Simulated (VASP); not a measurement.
A run of VASP 6.6.1 is set up as follows.

File POSCAR:

```
Os
1.0
   -1.5350344423      1.5350344423      1.5350344423
    1.5350344423     -1.5350344423      1.5350344423
    1.5350344423      1.5350344423     -1.5350344423
Os
1
Direct
    0.0000000000      0.0000000000      0.0000000000
```

File INCAR.step1:

```
SYSTEM = Os
  PREC = Accurate
  ENCUT = 600
  ISMEAR = 0
  SIGMA = 0.1
  LREAL = .FALSE.
  LASPH = .TRUE.
  NELM = 60
  GGA = PE
  ALGO = Normal
  EDIFF = 1E-4
  LWAVE = .TRUE.
  LCHARG = .FALSE.
```

Contents of INCAR.step2:

```
SYSTEM = Os
  PREC = Accurate
  ENCUT = 600
  EDIFF = 1E-7
  ISMEAR = 0
  SIGMA = 0.1
  LREAL = .FALSE.
  LASPH = .TRUE.
  NELM = 60
  ALGO = Normal
  ISIF = 3
  LWAVE = .FALSE.
  LCHARG = .FALSE.
  METAGGA = R2SCAN
  LMIXTAU = .TRUE.
  IBRION = 2
  NSW = 100
  EDIFFG = -0.01
  ISTART = 1
```

File KPOINTS:

```
Automatic mesh
0
G
  20 20 20
  0 0 0
```

Potentials or basis: VASP PAW PBE potentials, release 64 (Os).

Command:

```sh
$ cat potpaw_PBE.64/Os/POTCAR > POTCAR
$ cp INCAR.step1 INCAR
$ mpirun -np 1 vasp_std > vasp.out
$ cp INCAR.step2 INCAR
$ mpirun -np 1 vasp_std > vasp.out
```

(1) What does it give for the relaxed volume?

(2) Estimate the relaxed cell.

(3) Predict the band gap on the k mesh.

Results:

(1) 14.52 Å³/atom.

(2) a = 2.662 Å, b = 2.662 Å, c = 2.662 Å, α = 109.47°, β = 109.47°, γ = 109.47°.

(3) zero (bands 4 and 5 overlap by 4.61 eV).

Caveat: the PAW data sets were made with another functional, which shifts forces and pressure a little; spin-orbit coupling is left out, which moves the levels of the heavy elements.

Cost: the r2SCAN cell relaxation behind this needed 2.7 min of wall time on one MPI rank of Intel Xeon 6975P-C (Granite Rapids). The host was shared, so the time is rough.
